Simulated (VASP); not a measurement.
The system is Ta2AlF3.

```xyz
6
Lattice="2.5481 1.4711 3.7462 -2.5481 1.4711 3.7462 0.0000 -2.9423 3.7462" Properties=species:S:1:pos:R:3 pbc="T T T"
Ta    0.0000    0.0000    9.8007
Ta    0.0000    0.0000    1.4380
Al    0.0000    0.0000    5.6193
F     0.0000    1.4711    3.7462
F    -1.2740   -0.7356    3.7462
F     1.2740   -0.7356    3.7462
```

The cell was generated, and may not be a known phase.

| Item | Value |
| --- | --- |
| Program | VASP 6.6.1 |
| Task | relaxation of cell and atoms |
| Functional | PBE |
| Potentials or basis | VASP PAW PBE potentials, release 64 (Ta_pv, Al, F) |
| Cutoff | 600 eV |
| k mesh | 6 × 6 × 6 |
| Occupations | gaussian, width 0.1 eV |
| Spin | no spin polarisation |

At the start: pressure -6.8 GPa; volume 14.04 Å³/atom.

Problem. How do energy, volume and symmetry change on relaxing?

Solution. Over 10 steps the energy falls by 34.9 meV/atom and the volume is 13.39 Å³/atom (-4.6 %); space group R-3m (No. 166, to 0.1 Å) before and after.

Step by step:
```
step  energy change (eV)  largest force (eV/Å)  pressure (GPa)  volume (Å³)
   1              0.0000                0.8797           -6.75        84.26
   2             -0.1595                0.1379            3.20        77.23
   3             -0.1725                0.3124            0.73        78.64
   4             -0.1792                0.0923           -0.07        79.09
   5             -0.1793                0.0763           -0.11        79.13
   6             -0.1839                0.0782           -0.12        79.20
   7             -0.1949                0.1050           -0.08        79.41
   8             -0.2045                0.1743            0.26        79.78
   9             -0.2072                0.1190            0.11        79.96
  10             -0.2096                0.0344           -0.22        80.36
```

Final structure:
```cif
data_structure
_symmetry_space_group_name_H-M 'P 1'
_symmetry_Int_Tables_number 1
_cell_length_a 4.6300
_cell_length_b 4.6300
_cell_length_c 4.6300
_cell_angle_alpha 66.752
_cell_angle_beta 66.752
_cell_angle_gamma 66.752
_cell_volume 80.36
loop_
_atom_site_label
_atom_site_type_symbol
_atom_site_fract_x
_atom_site_fract_y
_atom_site_fract_z
_atom_site_occupancy
Ta1 Ta 0.85513 0.85513 0.85513 1
Ta2 Ta 0.14487 0.14487 0.14487 1
Al1 Al 0.50000 0.50000 0.50000 1
F1 F 0.50000 0.50000 0.00000 1
F2 F 0.00000 0.50000 0.50000 1
F3 F 0.50000 0.00000 0.50000 1
```

Run time: the PBE cell relaxation behind this (6 atoms in its input) took 10 min (wall time) on one MPI rank of Intel Xeon Platinum 8259CL (Skylake/Cascade Lake). The command was `mpirun -np 1 vasp_std > vasp.out`. The host was shared with other jobs.
